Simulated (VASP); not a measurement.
SnO (rocksalt type), 2 atoms in the cell. The structure is cubic, space group Fm-3m (No. 225). The conventional cell has a = 5.031 Å, b = 5.031 Å, c = 5.031 Å, α = 90.00°, β = 90.00°, γ = 90.00°. Sn (site symmetry m-3m) has 6 O at 2.52 Å within 3.3 Å. Within 3.3 Å of O (site symmetry m-3m) lie 6 Sn at 2.52 Å.  This cell differs from its parent crystal: volume scaled by 0.95.

- Program: VASP 6.6.1
- Task: electric field gradients
- Functional: PBE
- Potentials or basis: VASP PAW PBE potentials, release 64 (Sn_d, O)
- Cutoff: 520 eV
- k mesh: 14 × 14 × 14
- Occupations: fermi-dirac, width 0.03 eV
- Spin: no spin polarisation
- Dipole correction: no
- Further INCAR settings: ALGO = Normal; EDIFF = 1e-08; NBANDS = 17

Potentials or basis: VASP PAW PBE potentials, release 64 (Sn_d, O).

Launch:

```sh
$ cat potpaw_PBE.64/Sn_d/POTCAR potpaw_PBE.64/O/POTCAR > POTCAR
$ mpirun -np 1 vasp_std > vasp.out
```

Hardware: 1 thread of Intel(R) Xeon(R) 6975P-C (Granite Rapids) (shared host).

Problem. How long does it take, and how much memory?

Solution. It took 42 s on 1 thread of Intel(R) Xeon(R) 6975P-C (Granite Rapids), with other jobs on the host, peak memory 0.18 GiB. Counts: scf iterations 15, k points 104.
